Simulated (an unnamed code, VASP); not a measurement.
**AlN in VASP and in the unnamed code**

INCAR

```
  PREC = Accurate
  ENCUT = 600
  EDIFF = 1E-6
  ISMEAR = 0
  SIGMA = 0.1
  LREAL = F
  LASPH = T
  NELM = 120
  ALGO = Normal
  ISIF = 2
  LWAVE = F
  LCHARG = F
  GGA = CA
  NBANDS = 11
  GGA_COMPAT = F
```

The input KPOINTS:

```
Automatic mesh
0
Gamma
  8 8 8
```

The input POSCAR:

```
AlN
1.0
    0.0000000000      2.1900000000      2.1900000000
    2.1900000000      0.0000000000      2.1900000000
    2.1900000000      2.1900000000      0.0000000000
Al N
1 1
Direct
    0.0000000000      0.0000000000      0.0000000000
    0.2500000000      0.2500000000      0.2500000000
```

Input for the unnamed code:

```yaml
crystal:
  lattice:
    - [0.0, 2.19, 2.19]
    - [2.19, 0.0, 2.19]
    - [2.19, 2.19, 0.0]
  atoms:
    - { symbol: Al, position: [0.0, 0.0, 0.0] }
    - { symbol: "N", position: [0.25, 0.25, 0.25] }
basis:
  ecutwfc: 420
kpoints:
  mp_grid: { grid: [8, 8, 8] }
hamiltonian:
  xc: lda
  pseudopotentials: { kind: paw, paw: { folder: soft_1 } }
scf:
  occupations: { method: gaussian, width: 0.1 }
output:
  forces: true
  stress: true
  eigenvalues: true
```

Alike in both runs: task single point; functional LDA; k mesh 8 × 8 × 8; occupations gaussian, width 0.1 eV; no spin polarisation.

|  | VASP | unnamed code |
| --- | --- | --- |
| version | VASP 6.6.1 | unnamed code |
| potentials or method | VASP PAW LDA potentials, release 64 (Al, N), cutoff 600 eV | scalar-relativistic, plane waves, PAW |
| valence electrons in the cell | 8 | 8 |

The unnamed code gave:

- gap on the k mesh at the Fermi level (eV): 3.24
- least direct gap on the mesh (eV): 4.15
- pressure (GPa): -5.2

**Question.** Estimate VASP's values.

**Answer.** gap on the k mesh at the Fermi level (eV): 3.22; least direct gap on the mesh (eV): 4.16; pressure (GPa): -4.7.

LDA's correlation is that of Perdew and Zunger in VASP and of Perdew and Wang (1992) in the unnamed code.

Time and hardware:

|  | VASP | unnamed code |
| --- | --- | --- |
| wall time | not given | 0.84 s |
| run on | 1 core | 4 threads |
| processor | Intel Xeon Platinum 8488C (Sapphire Rapids) | Arm Neoverse V1 |
| launch command | `mpirun -np 1 vasp_std > vasp.out` | `dft run input.yaml --threads 4 --pin off --max-ram 10240MiB --backend cpu --events-out ev --progress --plain --runs-dir out` |

Each run was timed once on a host shared with other jobs, which can slow it. A time includes anything else that the run computed. The unnamed code was a development build. These times show the scale of the cost.
